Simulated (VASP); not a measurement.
# Al: single point with PBE+D3(BJ)

System: Al, a slab with vacuum.

```
Al
1.0
     8.44864    0.00000    0.00000
    -4.22432    7.31673    0.00000
     0.00000    0.00000   26.53906
Al
27
Direct
  0.22222 0.11111 0.30144
  0.22222 0.44444 0.30144
  0.22222 0.77778 0.30144
  0.55556 0.11111 0.30144
  0.55556 0.44444 0.30144
  0.55556 0.77778 0.30144
  0.88889 0.11111 0.30144
  0.88889 0.44444 0.30144
  0.88889 0.77778 0.30144
  0.44458 0.22248 0.39077
  0.44453 0.55557 0.39091
  0.44445 0.88880 0.39019
  0.77772 0.22227 0.39082
  0.77777 0.55563 0.39120
  0.77792 0.88872 0.39094
  0.11112 0.22223 0.39120
  0.11084 0.55543 0.39093
  0.11110 0.88882 0.39080
  0.66654 0.33328 0.48044
  0.66652 0.66680 0.48068
  0.66656 0.99970 0.47964
  0.99968 0.33314 0.48079
  0.00027 0.66684 0.48067
  0.00027 0.00001 0.48074
  0.33330 0.33337 0.48082
  0.33306 0.66673 0.47975
  0.33389 0.00015 0.47944
```

```yaml
Program: VASP 6.6.1
Task: single point
Functional: PBE
Dispersion: D3(BJ)
Potentials_or_basis: VASP PAW PBE potentials, release 64 (Al)
Cutoff: 400 eV
k_mesh: 3 × 3 × 1
Occupations: gaussian, width 0.1 eV
Spin: no spin polarisation
Dipole_correction: yes
Further_INCAR_settings: ALGO = Normal; EDIFF = 1e-06; NBANDS = 60; NELMDL = -8
```

```yaml
Largest_force: 0.046 eV/Å
Band_gap_on_the_k_mesh: zero (an odd number of electrons rules out a gap without spin polarisation)
Dispersion_energy_per_atom: -0.233 eV
```

Forces in eV/Å, atoms in the order of the input:
```
Al  -0.002  0.001 -0.002
Al   0.000 -0.001  0.005
Al  -0.006 -0.004 -0.023
Al   0.001  0.006 -0.027
Al   0.004  0.004  0.005
Al   0.007 -0.003 -0.019
Al   0.002 -0.001  0.003
Al  -0.004  0.004  0.006
Al  -0.001 -0.005  0.007
Al  -0.008  0.009  0.007
Al   0.002 -0.011  0.004
Al   0.002 -0.001  0.036
Al   0.011  0.008  0.005
Al   0.002  0.001 -0.014
Al   0.008  0.003 -0.005
Al  -0.001  0.001 -0.010
Al  -0.002 -0.010 -0.001
Al  -0.013  0.000  0.007
Al   0.003  0.001 -0.002
Al   0.004 -0.003 -0.013
Al  -0.004  0.005  0.035
Al   0.002  0.001 -0.021
Al  -0.006  0.000 -0.014
Al  -0.001 -0.002 -0.018
Al   0.001  0.001 -0.025
Al   0.008  0.001  0.029
Al  -0.007 -0.004  0.045
```

Levels at points of the mesh, in eV from the Fermi level:
| k point | band 37 | band 38 | band 39 | band 40 | band 41 | band 42 |
| --- | --- | --- | --- | --- | --- | --- |
| (0.00, 0.00, 0.00) | -0.88 | -0.88 | -0.88 | -0.88 | -0.04 | -0.04 |

Wall time 33 min on 1 thread of Oxide Virtual Turin-like Processor (shared host), peak memory 1 GiB.
